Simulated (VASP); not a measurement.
Set up this calculation in VASP 6.6.1, as the native input.

| Quantity | Value |
| --- | --- |
| Task | single point |
| Functional | HSE06 |
| Potentials or basis | VASP PAW PBE potentials, release 64 (Mg, Se) |
| Cutoff | 520 eV |
| k mesh | 6 × 6 × 4 |
| Occupations | gaussian, width 0.01 eV |
| Spin | no spin polarisation |
| Dipole correction | no |
| Grid for exact exchange (PRECFOCK) | Normal |
| Further INCAR settings | ALGO = Normal; EDIFF = 1e-06; NBANDS = 16 |
| Screening parameter | 0.2079 1/Å |

The system is MgSe.

```
Mg Se
1.0
     4.01950    0.00000    0.00000
    -2.00975    3.48099    0.00000
     0.00000    0.00000    6.31943
Mg Se
2 2
Direct
  0.00000 0.00000 0.00000
  0.00000 0.00000 0.50000
  0.33333 0.66667 0.25000
  0.66667 0.33333 0.75000
```

This cell differs from its parent crystal: epitaxial xy strain +4.5%.

One way to write it, as run:

POSCAR

```
MgSe
1.0
    4.0194977123      0.0000000000      0.0000000000
   -2.0097488562      3.4809871293      0.0000000000
    0.0000000000      0.0000000000      6.3194271064
Mg Se
2 2
Direct
    0.0000000000      0.0000000000      0.0000000000
    0.0000000000      0.0000000000      0.5000000000
    0.3333333333      0.6666666667      0.2500000000
    0.6666666667      0.3333333333      0.7500000000
```

INCAR.step1

```
PREC = Accurate
ENCUT = 520
EDIFF = 1E-5
ISMEAR = 0
SIGMA = 0.01
LREAL = F
LASPH = T
NELM = 100
ALGO = Normal
ISIF = 2
LWAVE = T
LCHARG = F
NBANDS = 16
GGA = PE
```

INCAR.step2

```
PREC = Accurate
ENCUT = 520
EDIFF = 1E-6
ISMEAR = 0
SIGMA = 0.01
LREAL = F
LASPH = T
NELM = 100
ALGO = Normal
ISIF = 2
LWAVE = F
LCHARG = F
GGA = PE
LHFCALC = T
HFSCREEN = 0.2079
PRECFOCK = Normal
NBANDS = 16
ISTART = 1
```

KPOINTS

```
regular mesh
0
Gamma
  6 6 4
```

Potentials or basis: VASP PAW PBE potentials, release 64 (Mg, Se).

Run with:

```console
$ cat potpaw_PBE.64/Mg/POTCAR potpaw_PBE.64/Se/POTCAR > POTCAR
$ cp INCAR.step1 INCAR
$ mpirun -np 1 vasp_std > vasp.out
$ cp INCAR.step2 INCAR
$ mpirun -np 1 vasp_std > vasp.out
```

Results of the run:

| Property | Result |
| --- | --- |
| Pressure | -4.4 GPa |
| Band gap on the k mesh | 2.47 eV, direct |

Caveat: the cell differs from its parent crystal (epitaxial xy strain +4.5%); the PAW data sets were made with another functional, which shifts forces and pressure a little.

Run time: 36 min on 1 thread of Intel(R) Xeon(R) 6975P-C (Granite Rapids), with other jobs on the host, peak memory 0.35 GiB.
